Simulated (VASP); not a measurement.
**CdGeAs2: relaxation of cell and atoms with PBE**

The system is CdGeAs2.

```
Cd Ge As
1.0
     4.20908    0.00000    0.00000
     0.00000    4.20908    0.00000
     0.00000    0.00000    5.99974
Cd Ge As
1 1 2
Direct
  0.00000 0.00000 0.50000
  0.50000 0.50000 0.00000
  0.50000 0.00000 0.76927
  0.00000 0.50000 0.23073
```

```
Program                : VASP 6.6.1
Task                   : relaxation of cell and atoms
Functional             : PBE
Potentials or basis    : VASP PAW PBE potentials, release 64 (Cd, Ge_d, As)
Cutoff                 : 600 eV
k mesh                 : 10 × 10 × 8
Occupations            : gaussian, width 0.1 eV
Spin                   : no spin polarisation
Dipole correction      : no
Further INCAR settings : ALGO = Normal; EDIFF = 1e-06; IBRION = 2; EDIFFG = -0.01; NSW = 80; ISIF = 3
```

```yaml
Relaxed_volume: 26.52 Å³/atom
Relaxed_cell: a = 4.138 Å, b = 4.138 Å, c = 6.194 Å, α = 90.00°, β = 90.00°, γ = 90.00°
Space_group_after_relaxing_to_0.05_Å: P-4m2 (No. 115)
Energy_gained_by_relaxing: 6.7 meV/atom
Ionic_steps: 9
Pressure_after_relaxing: 0.0 GPa
Largest_force_after_relaxing: 0.006 eV/Å
Band_gap_on_the_k_mesh: zero (band 18 reaches 2.93 eV, above the bottom of band 19 at 2.58 eV)
```

Forces in eV/Å, atoms in the order of the input:
```
Cd   0.000  0.000  0.000
Ge   0.000  0.000  0.000
As   0.000  0.000  0.006
As   0.000  0.000 -0.006
```

The path:
| step | energy change (eV) | largest force (eV/Å) | pressure (GPa) | volume (Å³) |
| --- | --- | --- | --- | --- |
| 1 | 0.0000 | 0.3116 | 0.01 | 106.29 |
| 2 | -0.0166 | 0.1330 | -0.03 | 106.32 |
| 3 | -0.0239 | 0.0722 | -0.08 | 106.33 |
| 4 | -0.0239 | 0.0948 | -0.08 | 106.33 |
| 5 | -0.0256 | 0.0677 | 0.01 | 106.06 |
| 6 | -0.0260 | 0.0023 | 0.31 | 105.40 |
| 7 | -0.0265 | 0.0262 | 0.23 | 105.67 |
| 8 | -0.0266 | 0.0113 | -0.19 | 106.42 |
| 9 | -0.0268 | 0.0058 | 0.02 | 106.07 |

Final structure:
```xyz
4
Lattice="4.1382 0.0000 0.0000 0.0000 4.1382 0.0000 0.0000 0.0000 6.1941" Properties=species:S:1:pos:R:3 pbc="T T T"
Cd    0.0000    0.0000    3.0970
Ge    2.0691    2.0691    6.1941
As    2.0691    0.0000    4.7439
As    0.0000    2.0691    1.4501
```

Levels at points of the mesh, in eV from the Fermi level:
```tsv
k point	band 14	band 15	band 16	band 17	band 18	band 19	band 20	band 21	band 22
(0.00, 0.00, 0.00)	-2.90	-2.90	-1.08	-0.42	0.16	0.16	0.80	2.35	3.33
(0.50, 0.00, 0.00)	-3.95	-3.36	-3.25	-2.25	-0.21	0.67	3.81	4.04	4.21
(0.50, 0.50, 0.00)	-4.30	-3.70	-2.68	-2.68	-1.75	1.06	1.39	1.39	2.29
(0.00, 0.00, 0.50)	-3.47	-2.60	-2.60	-0.70	-0.70	0.84	0.89	3.54	4.04
(0.50, 0.00, 0.50)	-5.15	-2.24	-1.76	-1.07	-0.59	-0.12	1.57	3.29	3.56
(0.50, 0.50, 0.50)	-3.93	-3.87	-3.15	-3.15	-2.74	2.36	3.67	3.67	4.75
```

Run time: 31 min on 1 thread of AMD EPYC 7R43 64-Core Processor (Zen 3), with other jobs on the host, peak memory 0.46 GiB.
